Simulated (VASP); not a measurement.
A run of VASP 6.6.1:

The input INCAR:

```
SYSTEM = TiAl16O24
ALGO = Normal
EDIFF = 1E-6
ENCUT = 520
GGA = PE
GGA_COMPAT = .False.
ISIF = 2
ISMEAR = -1
LASPH = .True.
LCHARG = .False.
LREAL = Auto
LWAVE = .False.
NBANDS = 128
NELECT = 202.0
NELM = 120
PREC = Accurate
SIGMA = 0.01
```

Contents of KPOINTS:

```
Automatic mesh
0
Gamma
  1 1 1
  0.25 0.25 0.25
```

File POSCAR:

```
TiAl16O24
1.0
    2.4039417600      1.3879164200      4.3742070900
   -4.8078835200      2.7758328500      8.7484141900
    0.0000000000     -5.5516656900      8.7484141900
Al O Ti
16 24 1
Direct
    0.6407224246      0.3140082357      0.3371902870
    0.8497396845      0.4239002946      0.4296822490
    0.1491711124      0.0710814716      0.0751421674
    0.3648781710      0.1629307272      0.1816817111
    0.6606913687      0.3143023339      0.8077512451
    0.8381444621      0.4103019263      0.9093062202
    0.1488818365      0.0718413786      0.5732646209
    0.3564127440      0.1736049286      0.6744296699
    0.6452461785      0.8258608001      0.3247698701
    0.8527919828      0.9276333251      0.4259237570
    0.1634899340      0.5891390570      0.0898501630
    0.3409911791      0.6851125935      0.1914736955
    0.6367864511      0.8365463480      0.8175027244
    0.8525399643      0.9283564373      0.9240609734
    0.1518772273      0.5756046101      0.5695303128
    0.3608817402      0.6854729782      0.6620458674
    0.4449072180      0.0249062049      0.3773783863
    0.9460741443      0.1261567698      0.2750359324
    0.0652607079      0.3671567283      0.2238688807
    0.7524047758      0.2173491093      0.0253207209
    0.2447567826      0.2768311864      0.4732633574
    0.5500929975      0.4711504044      0.1364482962
    0.4441662851      0.0298705400      0.8737832819
    0.9535256297      0.1199379503      0.7748535531
    0.0578888659      0.3744441313      0.7134713225
    0.7493419554      0.2207402830      0.5290781846
    0.2644506369      0.2739451831      0.9661321036
    0.5480550277      0.4732656885      0.6233058174
    0.4535761769      0.5261961900      0.3759475755
    0.9437138882      0.6250399189      0.2857110983
    0.0481815142      0.8795023572      0.2243545240
    0.7373335255      0.7254721732      0.0330746948
    0.2523125835      0.7787394624      0.4701217993
    0.5575106171      0.9695831407      0.1254156405
    0.4513602873      0.5283617094      0.8628761778
    0.9364002834      0.6323701377      0.7752757780
    0.0555908283      0.8733351463      0.7241543190
    0.7568573798      0.7226398892      0.5259565306
    0.2493053992      0.7820913278      0.9738752335
    0.5567634603      0.9745781024      0.6218042772
    1.0007477692      0.4997133653     -0.0004048509
```

Potentials or basis: VASP PAW PBE potentials, release 64 (Al, O, Ti_sv).

Run with:

```console
$ cat potpaw_PBE.64/Al/POTCAR potpaw_PBE.64/O/POTCAR potpaw_PBE.64/Ti_sv/POTCAR > POTCAR
$ mpirun -np 1 vasp_std > vasp.out
```

Hardware: 1 thread of Intel Xeon 8481C, on a shared host.

**Question.** How long does it take, and how much memory?

**Answer.** Run time: 4.3 min on 1 thread of Intel Xeon 8481C, on a shared host, peak memory 0.55 GiB. Counts: scf iterations 16, k points 1.
